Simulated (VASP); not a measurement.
# Ge (Fd-3m) in VASP: notebook

The runs below take Ge through single point, relaxation of cell and atoms, with PBEsol.

Everything below comes from runs of VASP 6.6.1. Logs are shortened: lines on timing, memory, paths and dates and some standing lists are left out, and cuts for length are marked.

**The experiment to reproduce.**

“Electronic and optical properties of SixGe1-x-ySny alloys lattice-matched to Ge”, 2021, arxiv:2109.02782 reports, for a bulk crystal of Ge at 300 K: band gap 0.807 eV (direct).

The results are compared with them further down.

## (1) The cell of the first run

It takes space group Fd-3m (No. 227, cubic). The conventional cell has a = 5.677 Å, b = 5.677 Å, c = 5.677 Å, α = 90.00°, β = 90.00°, γ = 90.00°. Within 3.2 Å of Ge (site symmetry -43m) lie 4 Ge at 2.46 Å.

## (2) Single point, PBEsol

File INCAR:

```
SYSTEM = Ge
PREC = Accurate
ENCUT = 500
EDIFF = 1E-6
ISMEAR = -1
SIGMA = 0.05
LREAL = .False.
LASPH = .True.
NELM = 120
ALGO = Normal
ISIF = 2
LWAVE = .False.
LCHARG = .True.
GGA = PS
LELF = .True.
LVHAR = .True.
NBANDS = 21
GGA_COMPAT = .False.
```

File KPOINTS:

```
regular mesh
0
Gamma
  7 7 7
  0 0 0
```

File POSCAR:

```
Ge
1.0
    4.0142188623      0.0000000000      0.0000000000
    2.0071094312      3.4764155111      0.0000000000
    2.0071094312      1.1588051704      3.2775959762
Ge
2
Direct
    0.0000000000      0.0000000000      0.0000000000
    0.2500000000      0.2500000000      0.2500000000
```

Potentials or basis: VASP PAW PBE potentials, release 64 (Ge_d).

Run with:

```console
cat potpaw_PBE.64/Ge_d/POTCAR > POTCAR
mpirun -np 1 vasp_std > vasp.out
```

OUTCAR:

```text
SYSTEM = Ge
   PREC = Accurate
   ENCUT = 500
   EDIFF = 1E-6
   ISMEAR = -1
   LREAL = .False.
   LASPH = .True.
   NELM = 120
   ISIF = 2
   GGA = PS

 ion  position               nearest neighbor table
   1  0.000  0.000  0.000-   2 2.46   2 2.46   2 2.46   2 2.46
   2  0.250  0.250  0.250-   1 2.46   1 2.46   1 2.46   1 2.46

  LATTYP: Found a face centered cubic cell.
 ALAT       =     5.6769627574

  Lattice vectors:

 A1 = (   4.0142188623,   0.0000000000,   0.0000000000)
 A2 = (   2.0071094312,   3.4764155111,   0.0000000000)
 A3 = (   2.0071094312,   1.1588051704,   3.2775959762)

Analysis of symmetry for initial positions (statically):
=====================================================================
 Subroutine PRICEL returns:
 Original cell was already a primitive cell.

 Routine SETGRP: Setting up the symmetry group for a
 face centered cubic supercell.

 Subroutine GETGRP returns: Found 48 space group operations
 (whereof 24 operations were pure point group operations)
 out of a pool of 48 trial point group operations.

The static configuration has the point symmetry T_d .
 The point group associated with its full space group is O_h .

Analysis of symmetry for dynamics (positions and initial velocities):
=====================================================================
 Subroutine PRICEL returns:
 Original cell was already a primitive cell.

 Routine SETGRP: Setting up the symmetry group for a
 face centered cubic supercell.

 Subroutine GETGRP returns: Found 48 space group operations
 (whereof 24 operations were pure point group operations)
 out of a pool of 48 trial point group operations.

The dynamic configuration has the point symmetry T_d .
 The point group associated with its full space group is O_h .

 Subroutine INISYM returns: Found 48 space group operations
 (whereof 24 operations are pure point group operations),
 and found     1 'primitive' translations

----------------------------------------------------------------------------------------

                                     Primitive cell

  volume of cell :      45.7392

  direct lattice vectors                    reciprocal lattice vectors
     4.014218862  0.000000000  0.000000000     0.249114469 -0.143826306 -0.101700556
     2.007109431  3.476415511  0.000000000     0.000000000  0.287652611 -0.101700556
[... 73 lines left out ...]
   ICHARG =      2    charge: 1-file 2-atom 10-const
   ISPIN  =      1    spin polarized calculation?
   LNONCOLLINEAR =      F non collinear calculations
   LSORBIT =      F    spin-orbit coupling
   LASPH  =      T    aspherical Exc in radial PAW
   ENCUT  =  500.0 eV  36.75 Ry    6.06 a.u.   7.32  7.32  7.32*2*pi/ulx,y,z
   NELM   =    120;   NELMIN=  2; NELMDL= -5     # of ELM steps
   EDIFF  = 0.1E-05   stopping-criterion for ELM
   LREAL  =      F    real-space projection
   EDIFFG = 0.1E-04   stopping-criterion for IOM
   NSW    =      0    number of steps for IOM
   IBRION =     -1    ionic relax: 0-MD 1-quasi-New 2-CG
   NFREE  =      0    steps in history (QN), initial steepest desc. (CG)
   ISIF   =      2    stress and relaxation
   ISYM   =      2    0-nonsym 1-usesym 2-fastsym
   POTIM  = 0.5000    time-step for ionic-motion
   TEBEG  =    0.0;   TEEND  =   0.0 temperature during run
   PSTRESS=    0.0 pullay stress
   NELECT =      28.0000    total number of electrons
   NUPDOWN=      -1.0000    fix difference up-down
   EMIN   =  10.00;   EMAX   =-10.00  energy-range for DOS
   EFERMI =   0.00;   METHOD = LEGACY
   ISMEAR =    -1;   SIGMA  =   0.05  broadening in eV -4-tet -1-fermi 0-gaus
   EFERMI_NEDOS =   21; number of points for ismear=-14 and -15
   IALGO  =     38    algorithm
   IMIX   =      4    mixing-type and parameters
     AMIX     =   0.40;   BMIX     =  1.00
     AMIX_MAG =   1.60;   BMIX_MAG =  1.00
  volume/ion in A,a.u.               =      22.87       154.33
  Fermi-wavevector in a.u.,A,eV,Ry     =   1.390053  2.626820 26.289833  1.932248
  Thomas-Fermi vector in A             =   2.514025
   LORBIT       =      0    0 simple, 1 ext, 2 COOP (PROOUT), +10 PAW based schemes
   GGA     = PS    functional components
   LHFCALC =     F    Hartree Fock is set to
   AEXX    =    0.0000 exact exchange contribution
   IVDW    =     0    specifies the selected vdW correction
   LEPSILON=     F    determine dielectric tensor
   LRPA    =     F    only Hartree local field effects (RPA)
 non-spin polarized calculation
  energy-cutoff  :      500.00
  volume of cell :       45.74
 maximum number of plane-waves:      1211
 NGX is ok and might be reduce to    30

 number of electron      28.0000013 magnetization

 Free energy of the ion-electron system (eV)
  ---------------------------------------------------
  ext. energy  EPLUGINS =         0.00000000
  ---------------------------------------------------
  free energy    TOTEN  =        -9.85250597 eV

  energy without entropy =       -9.85119060  energy(sigma->0) =       -9.85184829

 E-fermi :   4.7721     XC(G=0): -10.0779

 val. band max:        4.7680954964   @ k =   0.0000   0.0000   0.0000
 cond. band min:       4.9016416722   @ k =   0.4286   0.0000   0.0000
 fundamental gap:      0.1335461758
 Fermi energy:         4.7721131693

 k-point     1 :       0.0000    0.0000    0.0000
  band No.  band energies     occupation
      1     -19.9785      2.00000
      2     -19.9785      2.00000
      3     -19.9785      2.00000
      4     -19.9426      2.00000
      5     -19.9426      2.00000
      6     -19.7360      2.00000
[... 469 lines left out ...]
     20      15.4227      0.00000
     21      17.6641      0.00000

------------------------ aborting loop because EDIFF is reached ----------------------------------------

  FORCE on cell =-STRESS in cart. coord.  units (eV):
  Direction    XX          YY          ZZ          XY          YZ          ZX
  --------------------------------------------------------------------------------------
  -------------------------------------------------------------------------------------
  Total       -0.1414813     -0.1414813     -0.1414813     -0.0000000     -0.0000000     -0.0000000
  in kB       -4.9558863     -4.9558863     -4.9558863     -0.0000000     -0.0000000     -0.0000000
  external PRESSURE =      -4.9558863 kB  Pullay stress =       0.0000000 kB

 VOLUME and BASIS-vectors are now :
 -----------------------------------------------------------------------------
  energy-cutoff  :      500.00
  volume of cell :       45.74
      direct lattice vectors                 reciprocal lattice vectors
     4.014218862  0.000000000  0.000000000     0.249114469 -0.143826306 -0.101700556
     2.007109431  3.476415511  0.000000000     0.000000000  0.287652611 -0.101700556
     2.007109431  1.158805170  3.277595976     0.000000000  0.000000000  0.305101668

 POSITION                                       TOTAL-FORCE (eV/Angst)
 -----------------------------------------------------------------------------------
      0.00000      0.00000      0.00000         0.000000      0.000000      0.000000
      2.00711      1.15881      0.81940        -0.000000     -0.000000     -0.000000
 -----------------------------------------------------------------------------------
    total drift:                                0.000000      0.000000      0.000000

  FREE ENERGIE OF THE ION-ELECTRON SYSTEM (eV)
  ---------------------------------------------------
  free  energy   TOTEN  =        -9.8525059730 eV

  energy  without entropy=       -9.8511905984  energy(sigma->0) =       -9.85184829
```

OSZICAR:

```text
N       E                     dE             d eps       ncg     rms          rms(c)
DAV:   1     0.189543698963E+03    0.18954E+03   -0.14145E+04   918   0.349E+03
DAV:   2     0.181375515734E+02   -0.17141E+03   -0.16587E+03   850   0.616E+02
DAV:   3    -0.910081416075E+01   -0.27238E+02   -0.27092E+02   965   0.144E+02
DAV:   4    -0.998769470726E+01   -0.88688E+00   -0.88636E+00   940   0.304E+01
DAV:   5    -0.100024177394E+02   -0.14723E-01   -0.14723E-01   965   0.434E+00    0.322E+00
DAV:   6    -0.990023647055E+01    0.10218E+00   -0.34822E-02  1117   0.224E+00    0.184E+00
DAV:   7    -0.985136463921E+01    0.48872E-01   -0.59035E-02   952   0.244E+00    0.159E-01
DAV:   8    -0.985240927964E+01   -0.10446E-02   -0.70455E-03   903   0.119E+00    0.467E-02
DAV:   9    -0.985248657058E+01   -0.77291E-04   -0.30160E-04  1076   0.286E-01    0.129E-02
DAV:  10    -0.985250516507E+01   -0.18594E-04   -0.26433E-05   915   0.439E-02    0.532E-03
DAV:  11    -0.985250597304E+01   -0.80797E-06   -0.64870E-06  1155   0.419E-02
   1 F= -.98525060E+01 E0= -.98518483E+01  d E =-.131537E-02
```

stdout:

```text
POSCAR found type information on POSCAR Ge
 POSCAR found :  1 types and       2 ions
 scaLAPACK will be used
 -----------------------------------------------------------------------------
|                                                                             |
|                                                                             |
|     You enforced a specific xc type in the INCAR file but a different       |
|     I HOPE YOU KNOW WHAT YOU ARE DOING!                                     |
|                                                                             |
 -----------------------------------------------------------------------------

 LDA part: xc-table for (Slater+PW92), standard interpolation
 POSCAR, INCAR and KPOINTS ok, starting setup
 FFT: planning ... GRIDC
 FFT: planning ... GRID_SOFT
 FFT: planning ... GRID
 WAVECAR not read
 entering main loop
```

Wall time 26 s (1 thread of Intel Xeon 8481C, shared host); peak memory 0.16 GiB.

Results:

* Free energy: -9.8525 eV
* Pressure: -0.5 GPa
* Band gap on the k mesh: zero (filled and empty bands touch)

Caveat: semilocal functionals underestimate gaps, and a narrow one can read as zero; the PAW data sets were made with another functional, which shifts forces and pressure a little.

## (3) Relaxation of cell and atoms, PBEsol

This run uses another cell than the first one, of 22.64 Å³/atom.

File INCAR:

```
SYSTEM = Ge
PREC = Accurate
ENCUT = 500
EDIFF = 1E-7
ISMEAR = -1
SIGMA = 0.05
LREAL = .False.
LASPH = .True.
NELM = 120
ALGO = Normal
ISIF = 3
LWAVE = .False.
LCHARG = .False.
GGA = PS
IBRION = 2
NSW = 80
EDIFFG = -0.03
GGA_COMPAT = .False.
NELMIN = 4
```

File KPOINTS:

```
Automatic mesh
0
Gamma
  7 7 7
  0 0 0
```

File POSCAR:

```
Ge
1.0
    4.0006830000      0.0000000000      0.0000000000
    2.0003415000      3.4646931105      0.0000000000
    2.0003415000      1.1548977035      3.2665439909
Ge
2
Direct
    0.0000000000      0.0000000000      0.0000000000
    0.2500000000      0.2500000000      0.2500000000
```

Potentials or basis: VASP PAW PBE potentials, release 64 (Ge_d).

Run with:

```console
cat potpaw_PBE.64/Ge_d/POTCAR > POTCAR
mpirun -np 1 vasp_std > vasp.out
```

OUTCAR:

```text
SYSTEM = Ge
   PREC = Accurate
   ENCUT = 500
   EDIFF = 1E-7
   ISMEAR = -1
   LREAL = .False.
   LASPH = .True.
   NELM = 120
   ISIF = 3
   GGA = PS
   IBRION = 2
   NSW = 80
   EDIFFG = -0.03
   NELMIN = 4

 ion  position               nearest neighbor table
   1  0.000  0.000  0.000-   2 2.45   2 2.45   2 2.45   2 2.45
   2  0.250  0.250  0.250-   1 2.45   1 2.45   1 2.45   1 2.45

  LATTYP: Found a face centered cubic cell.
 ALAT       =     5.6578201574

  Lattice vectors:

 A1 = (   4.0006830000,   0.0000000000,   0.0000000000)
 A2 = (   2.0003415000,   3.4646931105,   0.0000000000)
 A3 = (   2.0003415000,   1.1548977035,   3.2665439909)

Analysis of symmetry for initial positions (statically):
=====================================================================
 Subroutine PRICEL returns:
 Original cell was already a primitive cell.

 Routine SETGRP: Setting up the symmetry group for a
 face centered cubic supercell.

 Subroutine GETGRP returns: Found 48 space group operations
 (whereof 24 operations were pure point group operations)
 out of a pool of 48 trial point group operations.

The static configuration has the point symmetry T_d .
 The point group associated with its full space group is O_h .

Analysis of symmetry for dynamics (positions and initial velocities):
=====================================================================
 Subroutine PRICEL returns:
 Original cell was already a primitive cell.

 Routine SETGRP: Setting up the symmetry group for a
 face centered cubic supercell.

 Subroutine GETGRP returns: Found 48 space group operations
 (whereof 24 operations were pure point group operations)
[... 166 lines left out ...]
     2.000341500  1.154897704  3.266543991     0.000000000  0.000000000  0.306133945

 POSITION                                       TOTAL-FORCE (eV/Angst)
 -----------------------------------------------------------------------------------
      0.00000      0.00000      0.00000         0.000000     -0.000000      0.000000
      2.00034      1.15490      0.81664        -0.000000      0.000000     -0.000000
 -----------------------------------------------------------------------------------
    total drift:                                0.000000      0.000000      0.000000

  FREE ENERGIE OF THE ION-ELECTRON SYSTEM (eV)
  ---------------------------------------------------
  free  energy   TOTEN  =        -9.8516654661 eV

  energy  without entropy=       -9.8503673790  energy(sigma->0) =       -9.85101642

--------------------------------------- Ionic step        2  -------------------------------------------

 number of electron      28.0000013 magnetization

 Free energy of the ion-electron system (eV)
  ---------------------------------------------------
  ext. energy  EPLUGINS =         0.00000000
  ---------------------------------------------------
  free energy    TOTEN  =        -9.85218169 eV

  energy without entropy =       -9.85086698  energy(sigma->0) =       -9.85152433

 E-fermi :   4.7719     XC(G=0): -10.0779

 val. band max:        4.7678548006   @ k =   0.0000   0.0000   0.0000
 cond. band min:       4.9015037994   @ k =   0.4286   0.0000  -0.0000
 fundamental gap:      0.1336489988
 Fermi energy:         4.7719074424

 k-point     1 :       0.0000    0.0000    0.0000
  band No.  band energies     occupation
      1     -19.9801      2.00000
      2     -19.9801      2.00000
      3     -19.9801      2.00000
      4     -19.9443      2.00000
      5     -19.9443      2.00000
      6     -19.7376      2.00000
[... 397 lines left out ...]
      5     -19.8520      2.00000
      6     -19.8287      2.00000
[... 10 lines left out ...]
     17      10.1025      0.00000
     18      10.2268      0.00000

------------------------ aborting loop because EDIFF is reached ----------------------------------------

  FORCE on cell =-STRESS in cart. coord.  units (eV):
  Direction    XX          YY          ZZ          XY          YZ          ZX
  --------------------------------------------------------------------------------------
  -------------------------------------------------------------------------------------
  Total       -0.0177426     -0.0177426     -0.0177426      0.0000000     -0.0000000     -0.0000000
  in kB       -0.6215002     -0.6215002     -0.6215002      0.0000000     -0.0000000     -0.0000000
  external PRESSURE =      -0.6215002 kB  Pullay stress =       0.0000000 kB

 VOLUME and BASIS-vectors are now :
 -----------------------------------------------------------------------------
  energy-cutoff  :      500.00
  volume of cell :       45.74
      direct lattice vectors                 reciprocal lattice vectors
     4.014213402  0.000000000  0.000000000     0.249114808 -0.143826501 -0.101700694
     2.007106701  3.476410782  0.000000000    -0.000000000  0.287653003 -0.101700694
     2.007106701  1.158803594  3.277591518    -0.000000000 -0.000000000  0.305102083

 POSITION                                       TOTAL-FORCE (eV/Angst)
 -----------------------------------------------------------------------------------
      2.00711      3.47641      0.00000        -0.000000     -0.000000      0.000000
      2.00711      1.15880      0.81940         0.000000      0.000000     -0.000000
 -----------------------------------------------------------------------------------
    total drift:                                0.000000      0.000000      0.000000

  FREE ENERGIE OF THE ION-ELECTRON SYSTEM (eV)
  ---------------------------------------------------
  free  energy   TOTEN  =        -9.8521816877 eV

  energy  without entropy=       -9.8508669769  energy(sigma->0) =       -9.85152433

 reached required accuracy - stopping structural energy minimisation
```

OSZICAR:

```text
N       E                     dE             d eps       ncg     rms          rms(c)
DAV:   1     0.164168540177E+03    0.16417E+03   -0.15166E+04   740   0.413E+03
DAV:   2     0.113574877731E+02   -0.15281E+03   -0.15028E+03   720   0.550E+02
DAV:   3    -0.935394261091E+01   -0.20711E+02   -0.20585E+02   796   0.148E+02
[... 14 lines left out ...]
DAV:   3    -0.985273778501E+01    0.74904E-02   -0.12916E-02   940   0.209E+00    0.121E-01
DAV:   4    -0.985219486470E+01    0.54292E-03   -0.15439E-03   914   0.829E-01    0.251E-02
DAV:   5    -0.985218371196E+01    0.11153E-04   -0.12666E-04   838   0.226E-01    0.191E-02
DAV:   6    -0.985218178528E+01    0.19267E-05   -0.94871E-06   906   0.637E-02    0.949E-04
DAV:   7    -0.985218168771E+01    0.97565E-07   -0.48237E-07   750   0.108E-02
   2 F= -.98521817E+01 E0= -.98515243E+01  d E =-.516222E-03
```

It took 33 s on 1 thread of Intel Xeon (Emerald Rapids), shared host; peak memory 0.16 GiB.

Results:

```yaml
Free_energy: -9.8522 eV
Relaxed_volume: 22.87 Å³/atom
Relaxed_cell: a = 4.014 Å, b = 4.014 Å, c = 4.014 Å, α = 60.00°, β = 60.00°, γ = 60.00°
Space_group_after_relaxing_to_0.1_Å: Fd-3m (No. 227)
Energy_gained_by_relaxing: 0.3 meV/atom
Ionic_steps: 2
Pressure_after_relaxing: -0.1 GPa
Band_gap_on_the_k_mesh: zero (filled and empty bands touch)
```

The path:
```
step  energy change (eV)  largest force (eV/Å)  pressure (GPa)  volume (Å³)
   1              0.0000                0.0000            0.50        45.28
   2             -0.0005                0.0000           -0.06        45.74
```

Final structure:
```
CELL_PARAMETERS angstrom
4.01421 0.00000 0.00000
2.00711 3.47641 0.00000
2.00711 1.15880 3.27759
ATOMIC_POSITIONS crystal
Ge 0.00000 0.00000 0.00000
Ge 0.25000 0.25000 0.25000
```

Levels at points of the mesh, in eV from the Fermi level:
```
           k point  band 12  band 13  band 14  band 15  band 16  band 17
(0.00, 0.00, 0.00)    -0.10     0.00     0.00     0.00     2.52     2.52
```

Caveat: semilocal functionals underestimate gaps, and a narrow one can read as zero; the PAW data sets were made with another functional, which shifts forces and pressure a little. Zero-point motion and thermal expansion aren't in these numbers.

## (4) Comparison with measurements

Step 2. Measured gap of Ge: 0.807 eV (direct; 300 K; “Electronic and optical properties of SixGe1-x-ySny alloys lattice-matched to Ge”, 2021, arxiv:2109.02782). This calculation gives 0.00 eV (-0.81 eV). 3 values of this kind are on record (0.666 to 0.807 eV); this one was drawn at random among those near their median. Spin-orbit coupling on Ge is left out. The value is that of PBEsol on a finite k mesh, which can miss the band edges, without temperature or zero-point motion. Semilocal functionals fall short of measured gaps as a rule.

The gap in the log of VASP goes by the Fermi energy; the results here count the filled bands.